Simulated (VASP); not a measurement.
Here is a VASP 6.6.1 calculation.

INCAR

```
SYSTEM = Be2Si
ALGO = Normal
EDIFF = 1E-6
ENCUT = 600
GGA = PE
GGA_COMPAT = .False.
ISIF = 2
ISMEAR = 0
LASPH = .True.
LCHARG = .False.
LREAL = .False.
LWAVE = .False.
NBANDS = 11
NELM = 120
PREC = Accurate
SIGMA = 0.1
```

Contents of KPOINTS:

```
k-points
0
Gamma
  8 8 8
  0 0 0
```

The input POSCAR:

```
Be2Si
1.0
    0.0000000000      2.6917778512      2.6917778512
    2.6917778512      0.0000000000      2.6917778512
    2.6917778512      2.6917778512      0.0000000000
Be Si
2 1
Direct
    0.7500000000      0.7500000000      0.7500000000
    0.2500000000      0.2500000000      0.2500000000
    0.0000000000      0.0000000000      0.0000000000
```

Potentials or basis: VASP PAW PBE potentials, release 64 (Be, Si).

The run is started by

```bash
$ cat potpaw_PBE.64/Be/POTCAR potpaw_PBE.64/Si/POTCAR > POTCAR
$ mpirun -np 1 vasp_std > vasp.out
```

Q: What does it give for the pressure?

A: -5.0 GPa.

Q: Estimate the band gap on the k mesh.

A: Zero (bands 4 and 5 overlap by 0.76 eV).

Caveat: the cell stands under tension.

Timing: the PBE single point behind this (3 atoms in its input) took 12 s of wall time on one MPI rank of Intel Xeon (Emerald Rapids). The host was shared with other jobs.
